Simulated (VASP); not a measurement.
# GaN in VASP: further runs

GaN is run at these levels: PBE; tasks: single point, relaxation of the atoms.

Everything below comes from runs of VASP 6.6.1. Logs are shortened: lines on timing, memory, paths and dates and some standing lists are left out, and cuts for length are marked.

### 1 The cell of the first run

The cell holds a slab with vacuum, 4 atoms: a = 3.216 Å, b = 4.548 Å, c = 17.608 Å, α = 90.00°, β = 90.00°, γ = 90.00°.

### 2 Single point, PBE

The input, INCAR:

```
PREC = Accurate ; ENCUT = 520
EDIFF = 1E-6 ; ISMEAR = -1
SIGMA = 0.02 ; LREAL = False
LASPH = True ; NELM = 60
ALGO = Normal ; ISIF = 2
LWAVE = False ; LCHARG = True
LDIPOL = True ; IDIPOL = 3
DIPOL = 0.5 0.5 0.500 ; GGA = PE
LELF = True ; LVHAR = True
LVACPOTAV = True ; NBANDS = 26
```

The input, KPOINTS:

```
regular mesh
0
Gamma
  8 6 1
```

The input, POSCAR:

```
GaN
1.0
    3.2162655414      0.0000000000      0.0000000000
    0.0000000000      4.5484863488      0.0000000000
    0.0000000000      0.0000000000     17.6081000000
Ga N
2 2
Direct
    0.0000000000      0.8750000000      0.4543354260
    0.5000000000      0.3750000000      0.5456645740
    0.5000000000      0.6250000000      0.4543354260
    0.0000000000      0.1250000000      0.5456645740
```

Potentials or basis: VASP PAW PBE potentials, release 64 (Ga_d, N).

Started as:

```sh
$ cat potpaw_PBE.64/Ga_d/POTCAR potpaw_PBE.64/N/POTCAR > POTCAR
$ mpirun -np 1 vasp_std > vasp.out
```

OUTCAR:

```text
PREC = Accurate
   ENCUT = 520
   EDIFF = 1E-6
   ISMEAR = -1
   LREAL = False
   LASPH = True
   NELM = 60
   ISIF = 2
   GGA = PE

 ion  position               nearest neighbor table
   1  0.000  0.875  0.454-   3 1.97   3 1.97   4 1.97
   2  0.500  0.375  0.546-   4 1.97   4 1.97   3 1.97
   3  0.500  0.625  0.454-   1 1.97   1 1.97   2 1.97
   4  0.000  0.125  0.546-   2 1.97   2 1.97   1 1.97

  LATTYP: Found a simple orthorhombic cell.
 ALAT       =     3.2162655414
 B/A-ratio  =     1.4142135624
 C/A-ratio  =     5.4747034327

  Lattice vectors:

 A1 = (   3.2162655414,   0.0000000000,   0.0000000000)
 A2 = (   0.0000000000,   4.5484863488,   0.0000000000)
 A3 = (   0.0000000000,   0.0000000000,  17.6081000000)

Analysis of symmetry for initial positions (statically):
=====================================================================
 Subroutine PRICEL returns:
 Original cell was already a primitive cell.

 Routine SETGRP: Setting up the symmetry group for a
 simple orthorhombic supercell.

 Subroutine GETGRP returns: Found  4 space group operations
 (whereof  2 operations were pure point group operations)
 out of a pool of  8 trial point group operations.

The static configuration has the point symmetry C_1h.
 The point group associated with its full space group is C_2v.

Analysis of symmetry for dynamics (positions and initial velocities):
=====================================================================
 Subroutine PRICEL returns:
 Original cell was already a primitive cell.

 Routine SETGRP: Setting up the symmetry group for a
 simple orthorhombic supercell.

 Subroutine GETGRP returns: Found  4 space group operations
 (whereof  2 operations were pure point group operations)
 out of a pool of  8 trial point group operations.

The dynamic configuration has the point symmetry C_1h.
 The point group associated with its full space group is C_2v.

 Subroutine INISYM returns: Found  4 space group operations
 (whereof  2 operations are pure point group operations),
 and found     1 'primitive' translations

----------------------------------------------------------------------------------------

                                     Primitive cell

  volume of cell :     257.5914

  direct lattice vectors                    reciprocal lattice vectors
     3.216265541  0.000000000  0.000000000     0.310919601  0.000000000  0.000000000
     0.000000000  4.548486349  0.000000000     0.000000000  0.219853359  0.000000000
     0.000000000  0.000000000 17.608100000     0.000000000  0.000000000  0.056792045

  length of vectors
     3.216265541  4.548486349 17.608100000     0.310919601  0.219853359  0.056792045

  position of ions in fractional coordinates (direct lattice)
     0.000000000  0.875000000  0.454335426
     0.500000000  0.375000000  0.545664574
     0.500000000  0.625000000  0.454335426
     0.000000000  0.125000000  0.545664574

  ion indices of the primitive-cell ions
   primitive index   ion index
                 1           1
                 2           2
                 3           3
                 4           4

----------------------------------------------------------------------------------------

 KPOINTS: regular mesh

Automatic generation of k-mesh.
 Grid dimensions read from file:
 generate k-points for:    8    6    1

 Generating k-lattice:

  Cartesian coordinates                     Fractional coordinates (reciprocal lattice)
     0.038864950  0.000000000  0.000000000     0.125000000  0.000000000  0.000000000
     0.000000000  0.036642226  0.000000000     0.000000000  0.166666667  0.000000000
     0.000000000  0.000000000  0.056792045     0.000000000  0.000000000  1.000000000

  Length of vectors
     0.038864950  0.036642226  0.056792045

  Shift w.r.t. Gamma in fractional coordinates (k-lattice)
     0.000000000  0.000000000  0.000000000

 Subroutine IBZKPT returns following result:
 ===========================================

 Found     20 irreducible k-points:

 Following reciprocal coordinates:
            Coordinates               Weight
  0.000000  0.000000  0.000000      1.000000
  0.125000  0.000000  0.000000      2.000000
  0.250000  0.000000  0.000000      2.000000
  0.375000  0.000000  0.000000      2.000000
  0.500000  0.000000  0.000000      1.000000
  0.000000  0.166667  0.000000      2.000000
[... 12 lines left out ...]
  0.375000  0.500000  0.000000      2.000000
  0.500000  0.500000  0.000000      1.000000
   k-points           NKPTS =     20   k-points in BZ     NKDIM =     20   number of bands    NBANDS=     26
   number of dos      NEDOS =    301   number of ions     NIONS =      4
   total plane-waves  NPLWV = 120960
   dimension x,y,z NGX =    24 NGY =   36 NGZ =  140
   dimension x,y,z NGXF=    48 NGYF=   72 NGZF=  280
   ions per type =               2   2
   NGX,Y,Z   is equivalent  to a cutoff of  12.41, 13.16, 13.22 a.u.
   NGXF,Y,Z  is equivalent  to a cutoff of  24.81, 26.32, 26.44 a.u.
 SYSTEM =  unknown system
   PREC   = accura    normal or accurate (medium, high low for compatibility)
   ISTART =      0    job   : 0-new  1-cont  2-samecut
   ICHARG =      2    charge: 1-file 2-atom 10-const
   ISPIN  =      1    spin polarized calculation?
   LNONCOLLINEAR =      F non collinear calculations
   LSORBIT =      F    spin-orbit coupling
   LASPH  =      T    aspherical Exc in radial PAW
   ENCUT  =  520.0 eV  38.22 Ry    6.18 a.u.   5.98  8.46 32.74*2*pi/ulx,y,z
   NELM   =     60;   NELMIN=  2; NELMDL= -5     # of ELM steps
   EDIFF  = 0.1E-05   stopping-criterion for ELM
   LREAL  =      F    real-space projection
   EDIFFG = 0.1E-04   stopping-criterion for IOM
   NSW    =      0    number of steps for IOM
   IBRION =     -1    ionic relax: 0-MD 1-quasi-New 2-CG
   NFREE  =      0    steps in history (QN), initial steepest desc. (CG)
   ISIF   =      2    stress and relaxation
   ISYM   =      2    0-nonsym 1-usesym 2-fastsym
   POTIM  = 0.5000    time-step for ionic-motion
   TEBEG  =    0.0;   TEEND  =   0.0 temperature during run
   PSTRESS=    0.0 pullay stress
   NELECT =      36.0000    total number of electrons
   NUPDOWN=      -1.0000    fix difference up-down
   EMIN   =  10.00;   EMAX   =-10.00  energy-range for DOS
   EFERMI =   0.00;   METHOD = LEGACY
   ISMEAR =    -1;   SIGMA  =   0.02  broadening in eV -4-tet -1-fermi 0-gaus
   EFERMI_NEDOS =   21; number of points for ismear=-14 and -15
   IALGO  =     38    algorithm
   IMIX   =      4    mixing-type and parameters
     AMIX     =   0.40;   BMIX     =  1.00
     AMIX_MAG =   1.60;   BMIX_MAG =  1.00
  volume/ion in A,a.u.               =      64.40       434.58
  Fermi-wavevector in a.u.,A,eV,Ry     =   0.849569  1.605452  9.820239  0.721767
  Thomas-Fermi vector in A             =   1.965410
   LORBIT       =      0    0 simple, 1 ext, 2 COOP (PROOUT), +10 PAW based schemes
   GGA     = PE    functional components
   LHFCALC =     F    Hartree Fock is set to
   AEXX    =    0.0000 exact exchange contribution
   IVDW    =     0    specifies the selected vdW correction
   LEPSILON=     F    determine dielectric tensor
   LRPA    =     F    only Hartree local field effects (RPA)
 non-spin polarized calculation
  energy-cutoff  :      520.00
  volume of cell :      257.59
 maximum number of plane-waves:      6988
 NGX is ok and might be reduce to    24
   NGX = 11   NGY = 17   NGZ = 65

 dipolmoment           0.000000      0.000000      0.000000 electrons x Angstroem

 number of electron      36.0000025 magnetization

 dipolmoment           0.000000      0.000000     -0.000000 electrons x Angstroem

 Free energy of the ion-electron system (eV)
  ---------------------------------------------------
  ext. energy  EPLUGINS =         0.00000000
  ---------------------------------------------------
  free energy    TOTEN  =       -20.84326825 eV

  energy without entropy =      -20.84326825  energy(sigma->0) =      -20.84326825

 E-fermi :  -2.8030     XC(G=0):  -3.0614

 val. band max:       -3.2539663493   @ k =   0.0000   0.0000   0.0000
 cond. band min:      -2.3395392548   @ k =   0.0000   0.0000   0.0000
 fundamental gap:      0.9144270945
 Fermi energy:        -2.8029800379

 k-point     1 :       0.0000    0.0000    0.0000
  band No.  band energies     occupation
      1     -17.8639      2.00000
      2     -17.7958      2.00000
      3     -16.9999      2.00000
      4     -16.9033      2.00000
      5     -16.8699      2.00000
      6     -16.8578      2.00000
[... 18 lines left out ...]
     25       3.7900      0.00000
     26       4.2052      0.00000

 k-point     2 :       0.1250    0.0000    0.0000
  band No.  band energies     occupation
      1     -17.8284      2.00000
      2     -17.7848      2.00000
      3     -16.9886      2.00000
      4     -16.9179      2.00000
      5     -16.8821      2.00000
      6     -16.8461      2.00000
[... 18 lines left out ...]
     25       4.0728      0.00000
     26       4.1459      0.00000

 k-point     3 :       0.2500    0.0000    0.0000
  band No.  band energies     occupation
      1     -17.7730      2.00000
      2     -17.7665      2.00000
      3     -16.9594      2.00000
      4     -16.9069      2.00000
      5     -16.8993      2.00000
      6     -16.8384      2.00000
[... 18 lines left out ...]
     25       4.0442      0.00000
     26       4.2598      0.00000

 k-point     4 :       0.3750    0.0000    0.0000
  band No.  band energies     occupation
      1     -17.7581      2.00000
      2     -17.7534      2.00000
      3     -16.9318      2.00000
      4     -16.8986      2.00000
      5     -16.8862      2.00000
      6     -16.8454      2.00000
[... 18 lines left out ...]
     25       4.4763      0.00000
     26       5.2744      0.00000
[... 380 lines left out ...]
      1     -17.7677      2.00000
      2     -17.7677      2.00000
      3     -16.9185      2.00000
      4     -16.9185      2.00000
      5     -16.8922      2.00000
      6     -16.8922      2.00000
[... 18 lines left out ...]
     25       4.6744      0.00000
     26       4.6744      0.00000

 k-point    19 :       0.3750    0.5000    0.0000
  band No.  band energies     occupation
      1     -17.7614      2.00000
      2     -17.7614      2.00000
      3     -16.9018      2.00000
      4     -16.9018      2.00000
      5     -16.8889      2.00000
      6     -16.8889      2.00000
[... 18 lines left out ...]
     25       5.1297      0.00000
     26       5.1297      0.00000

 k-point    20 :       0.5000    0.5000    0.0000
  band No.  band energies     occupation
      1     -17.7629      2.00000
      2     -17.7629      2.00000
      3     -16.8941      2.00000
      4     -16.8941      2.00000
      5     -16.8872      2.00000
      6     -16.8872      2.00000
[... 18 lines left out ...]
     25       6.1036      0.00000
     26       6.1036      0.00000

------------------------ aborting loop because EDIFF is reached ----------------------------------------

  FORCE on cell =-STRESS in cart. coord.  units (eV):
  Direction    XX          YY          ZZ          XY          YZ          ZX
  --------------------------------------------------------------------------------------
  -------------------------------------------------------------------------------------
  Total       -2.3101818     -4.3846752     -2.7555627      0.0000000      0.0000000      0.0000000
  in kB      -14.3689636    -27.2719833    -17.1391622      0.0000000      0.0000000      0.0000000
  external PRESSURE =     -19.5933697 kB  Pullay stress =       0.0000000 kB

 VOLUME and BASIS-vectors are now :
 -----------------------------------------------------------------------------
  energy-cutoff  :      520.00
  volume of cell :      257.59
      direct lattice vectors                 reciprocal lattice vectors
     3.216265541  0.000000000  0.000000000     0.310919601  0.000000000  0.000000000
     0.000000000  4.548486349  0.000000000     0.000000000  0.219853359  0.000000000
     0.000000000  0.000000000 17.608100000     0.000000000  0.000000000  0.056792045

 POSITION                                       TOTAL-FORCE (eV/Angst)
 -----------------------------------------------------------------------------------
      0.00000      3.97993      7.99998         0.000000     -1.481129      1.809753
      1.60813      1.70568      9.60812         0.000000     -1.481129     -1.809753
      1.60813      2.84280      7.99998         0.000000      1.481129     -0.111813
      0.00000      0.56856      9.60812         0.000000      1.481129      0.111813
 -----------------------------------------------------------------------------------
    total drift:                                0.000000      0.000069      0.000000

  FREE ENERGIE OF THE ION-ELECTRON SYSTEM (eV)
  ---------------------------------------------------
  free  energy   TOTEN  =       -20.8432682495 eV

  energy  without entropy=      -20.8432682494  energy(sigma->0) =      -20.84326825

 vacuum level on the upper side and lower side of the slab         1.807         1.807
```

It took 6.1 min on 1 thread of Intel Xeon 8259CL, shared host; peak memory 0.4 GiB.

What came out:

| Item | Value |
| --- | --- |
| Free energy | -20.8433 eV |
| Largest force | 2.339 eV/Å |
| Band gap on the k mesh | 0.91 eV |

Forces in eV/Å, atoms in the order of the input:
```
Ga   0.000 -1.481  1.810
Ga   0.000 -1.481 -1.810
N    0.000  1.481 -0.112
N    0.000  1.481  0.112
```

Levels at points of the mesh, in eV from the valence-band top:
| k point | band 15 | band 16 | band 17 | band 18 | band 19 | band 20 | band 21 | band 22 |
| --- | --- | --- | --- | --- | --- | --- | --- | --- |
| (0.00, 0.00, 0.00) | -1.71 | -1.38 | -1.20 | 0.00 | 0.91 | 2.91 | 4.70 | 4.83 |
| (0.50, 0.00, 0.00) | -2.31 | -2.31 | -0.46 | -0.46 | 2.57 | 2.57 | 5.05 | 5.05 |
| (0.00, 0.50, 0.00) | -0.69 | -0.69 | -0.34 | -0.34 | 2.05 | 2.05 | 5.32 | 5.32 |
| (0.50, 0.50, 0.00) | -1.89 | -1.89 | -1.07 | -1.07 | 2.61 | 2.61 | 6.94 | 6.94 |

(Part 1 of 2 ends here.)
